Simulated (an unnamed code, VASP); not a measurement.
# Mg5O6: VASP beside the unnamed code

```xyz
11
Lattice="3.0079 0.0000 0.0000 -1.5040 2.6049 0.0000 0.0000 0.0000 27.2798" Properties=species:S:1:pos:R:3 pbc="T T T"
O     0.0000    1.7366    7.7254
O     0.0000    0.0000   10.0076
O     1.5040    0.8683   12.4194
O     0.0000    1.7366   14.8603
O     0.0000    0.0000   17.2723
O     1.5040    0.8683   19.5542
Mg    1.5040    0.8683    8.6479
Mg    0.0000    1.7366   11.1697
Mg    0.0000    0.0000   13.6401
Mg    1.5040    0.8683   16.1102
Mg    0.0000    1.7366   18.6318
```

Alike in both runs: functional PBE; k mesh 9 × 9 × 1; occupations gaussian, width 0.05 eV; no spin polarisation.

The unnamed code relaxed the structure, and its values are those at the end. VASP's run is a single point on that final structure, the one shown.

```csv
,VASP,unnamed code
version,VASP 6.6.1,unnamed code
potentials or method,"VASP PAW PBE potentials, release 64 (O, Mg)","scalar-relativistic, plane waves, PAW"
plane-wave cutoff (eV),640,420
valence electrons in the cell,46,86
```

The unnamed code gave:

```
gap on the k mesh at the Fermi level (eV)  : none
rms of the force components (eV/Å)         : 0.005
work function, face that differs most (eV) : 9.18
```

**Question.** Which values does VASP return?

**Answer.** gap on the k mesh at the Fermi level (eV): none; rms of the force components (eV/Å): 0.008; work function, face that differs most (eV): 9.19.

A gap of «none» marks a metal or a gap that the smearing closes. VASP's potentials hold 46 valence electrons a cell and the unnamed code's 86, so a difference there can come from the potentials and not from the codes. The unnamed code's warnings: xc potential rough in thin density.

Time and hardware:

- unnamed code: 116 s of wall time on 1 thread of an Arm Neoverse V2, started by `dft run input.yaml --threads 1 --pin off --max-ram 2560MiB --backend cpu --events-out ev --progress --plain --runs-dir out`.

Each run was timed once on a shared host, so it is rough. The unnamed code's time covers its whole relaxation, of 6 steps. The unnamed code was a development build.
